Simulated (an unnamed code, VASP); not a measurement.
Two plane-wave programs on Ta3WO2

```
Ta W O
1.0
     6.08831    0.00000    0.00000
     0.00000    6.08831    0.00000
     0.00000    0.00000    4.93284
Ta W O
3 1 2
Cartesian
  0.0000 3.0442 4.3218
  3.0442 0.0000 4.3218
  3.0442 3.0442 2.7294
  0.0000 0.0000 3.6749
  0.0000 0.0000 1.1928
  3.0442 3.0442 1.4056
```

Alike in both runs: task single point; functional PBE; k mesh 4 × 4 × 4; occupations gaussian, width 0.1 eV; no spin polarisation.

|  | VASP | unnamed code |
| --- | --- | --- |
| version | VASP 6.6.1 | unnamed code |
| potentials or method | VASP PAW PBE potentials, release 64 (Ta_pv, W_sv, O) | scalar-relativistic, plane waves, PAW |
| plane-wave cutoff (eV) | 600 | 420 |
| valence electrons in the cell | 59 | 65 |

```csv
,VASP,unnamed code,unnamed code less VASP
gap on the k mesh at the Fermi level (eV),none,none,-
pressure (GPa),8.7,2.9,-5.74
"traceless stress, the component that is largest in VASP (GPa)",57.73,45.96,-11.767
rms of the force components (eV/Å),25.339,20.253,-5.0859
```

Atom by atom the forces differ by 5.087 eV/Å (rms over components). A gap of «none» marks a metal or a gap that the smearing closes. One of these differences is far larger than is usual between the two programs; its cause wasn't traced. VASP's potentials hold 59 valence electrons a cell and the unnamed code's 65, so a difference there can come from the potentials and not from the codes.

Neither program's run includes spin-orbit coupling.

How long it took:

|  | VASP | unnamed code |
| --- | --- | --- |
| wall time | not given | 11 s |
| run on | 1 core | 1 thread |
| processor | virtual AMD Turin | Intel Xeon at 2.7 GHz |
| launch command | `mpirun -np 1 vasp_std > vasp.out` | `dft run input.yaml --threads 1 --pin off --max-ram 2560MiB --backend cpu --events-out ev --progress --plain --runs-dir out` |

Each run was timed once on a host shared with other jobs, which can slow it. A time includes anything else that the run computed. The unnamed code was a development build.
